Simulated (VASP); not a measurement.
System: SH2, in a box.

```
CELL_PARAMETERS angstrom
12.32557 0.00000 0.00000
0.00000 12.82557 0.00000
0.00000 0.00000 13.32557
ATOMIC_POSITIONS crystal
S 0.52947 0.51106 0.45948
H 0.51624 0.43129 0.52448
H 0.46635 0.57430 0.51581
```

Base run:

```yaml
Program: VASP 6.6.1
Functional: revPBE
Dispersion: D3(BJ)
Potentials_or_basis: VASP PAW PBE potentials, release 64 (S, H)
Cutoff: 400 eV
k_mesh: 1 × 1 × 1
Occupations: gaussian, width 0.005 eV
Spin: no spin polarisation
```

Its results: gap between the frontier levels 5.31 eV; largest force 0.039 eV/Å.

Task: After a change of settings the same cell gave: gap between the frontier levels 6.43 eV; largest force 0.495 eV/Å. Which change was it?
A. functional from revPBE to HSE06; further incar settings from ALGO = Normal; EDIFF = 1e-06; NBANDS = 11; NELMDL = -8 to ALGO = Normal; EDIFF = 1e-06; NBANDS = 11
B. functional from revPBE to PBE
C. functional from revPBE to PBE; dispersion from D3(BJ) to D4
D. functional from revPBE to PBE; dispersion from D3(BJ) to none

Result: A.

Caveats: the PAW data sets were made with another functional, which shifts forces and pressure a little.

Run times: 7 timed runs behind this (inputs of 3 atoms) took 80 s to 3.1 min of wall time each (median 84 s), on one MPI rank of AMD EPYC 7R43 (Zen 3). For example: PBE+D4 single point, 80 s; PBE+D3(BJ) single point, 83 s; revPBE+D3(BJ) single point, 1.8 min; HSE06+D3(BJ) single point, 3.1 min. This isn't a like-for-like benchmark. The hosts were shared, so the times are rough.
